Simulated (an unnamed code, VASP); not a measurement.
**MnMo7S16: VASP beside the unnamed code**

```
CELL_PARAMETERS angstrom
6.33800 0.00000 0.00000
-3.16900 5.48887 0.00000
0.00000 0.00000 12.32400
ATOMIC_POSITIONS crystal
Mn 0.16667 0.33333 0.25000
Mo 0.16975 0.83487 0.25000
Mo 0.66513 0.33025 0.25000
Mo 0.66513 0.83487 0.25000
Mo 0.33339 0.16661 0.75000
Mo 0.33339 0.66677 0.75000
Mo 0.83323 0.16661 0.75000
Mo 0.83333 0.66667 0.75000
S 0.16667 0.33333 0.62440
S 0.16666 0.83333 0.62432
S 0.66667 0.33334 0.62432
S 0.66667 0.83333 0.62432
S 0.33535 0.16465 0.12386
S 0.33535 0.67070 0.12386
S 0.82930 0.16465 0.12386
S 0.83333 0.66667 0.12533
S 0.16667 0.33333 0.87560
S 0.16666 0.83333 0.87568
S 0.66667 0.33334 0.87568
S 0.66667 0.83333 0.87568
S 0.33535 0.16465 0.37614
S 0.33535 0.67070 0.37614
S 0.82930 0.16465 0.37614
S 0.83333 0.66667 0.37467
```

Alike in both runs: task single point; functional PBEsol; k mesh 3 × 3 × 2; occupations gaussian, width 0.05 eV; collinear spin; Hubbard terms Mn d U = 3.5 eV.

|  | VASP | unnamed code |
| --- | --- | --- |
| version | VASP 6.6.1 | unnamed code |
| potentials or method | VASP PAW PBE potentials, release 64 (Mn_pv, Mo_sv, S) | scalar-relativistic, plane waves, PAW |
| plane-wave cutoff (eV) | 520 | 420 |
| valence electrons in the cell | 207 | 209 |

|  | VASP | unnamed code | unnamed code less VASP |
| --- | --- | --- | --- |
| pressure (GPa) | -0.9 | -0.8 | +0.11 |
| traceless stress, the component that is largest in VASP (GPa) | 1.13 | 1.13 | -0.001 |
| rms of the force components (eV/Å) | 0.009 | 0.007 | -0.0021 |
| net moment per atom (μB) | 0.05 | 0.05 | 0.000 |
| size of the moment on the site where the two differ most (μB) | 3.52 | 3.42 | -0.101 |

VASP's potentials were made for PBE, not for PBEsol. Site moments also hang on the region over which each program counts them. The programs project onto different local orbitals, so the same U acts differently, and such runs can settle in different states. Atom by atom the forces differ by 0.009 eV/Å (rms over components). VASP's potentials hold 207 valence electrons a cell and the unnamed code's 209, so a difference there can come from the potentials and not from the codes. The unnamed code's warnings: filled band counts differ across k points.

Time and hardware:

|  | VASP | unnamed code |
| --- | --- | --- |
| wall time | not given | 16 s |
| run on | 1 MPI rank | 8 threads |
| processor | AMD EPYC 7R13 (Zen 3) | Intel Xeon 6975P-C (Granite Rapids) |
| GPUs | 1 NVIDIA H100 GPU | none |
| launch command | `mpirun -np 1 vasp_std > vasp.out` | `dft run input.yaml --threads 8 --pin off --max-ram 16384MiB --backend cpu --events-out ev --progress --plain --runs-dir out` |

Each run was timed once on a host shared with other jobs, which can slow it. A time includes anything else that the run computed. The unnamed code was a development build. These times show the scale of the cost.
